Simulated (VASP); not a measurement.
TiCo3:

```
Ti Co
1.0
     3.20546    0.00000    0.00000
     0.00000    3.20546    0.00000
     0.00000    0.00000    3.20546
Ti Co
1 3
Cartesian
  0.0000 0.0000 0.0000
  0.0000 1.6027 1.6027
  1.6027 0.0000 1.6027
  1.6027 1.6027 0.0000
```

Base run:

* Program: VASP 6.6.1
* Functional: PBEsol
* Potentials or basis: VASP PAW PBE potentials, release 64 (Ti_sv, Co)
* Cutoff: 520 eV
* k mesh: 12 × 12 × 12
* Occupations: gaussian, width 0.15 eV
* Spin: collinear spin, ferromagnetic start
* Starting moments: [0.4, 0.88, 0.88, 0.88] μB
* Fixed moment: 3.04 μB

Its results: pressure 138.5 GPa; site moments Ti -0.04; Co +1.01 μB.

Question: The run is repeated on the same cell with these changes: fixed moment from 3.04 μB to 6.08 μB; moments at the start from [0.4, 0.88, 0.88, 0.88] to [0.8, 1.76, 1.76, 1.76]. What comes out?

Answer: Pressure 167.5 GPa; site moments Ti +0.81; Co +1.72 μB.

Caveats: the cell stands under pressure; the PAW data sets were made with another functional, which shifts forces and pressure a little; the total moment is fixed, so each spin has its own Fermi level and the state may be an excited one.

Cost: of two timed runs behind this (PBEsol single point; inputs of 4 atoms), the shorter took 75 s of wall time and the longer 86 s, on one MPI rank of Intel Xeon 6975P-C (Granite Rapids). Launch command: `mpirun -np 1 vasp_std > vasp.out`. The hosts were shared with other jobs.
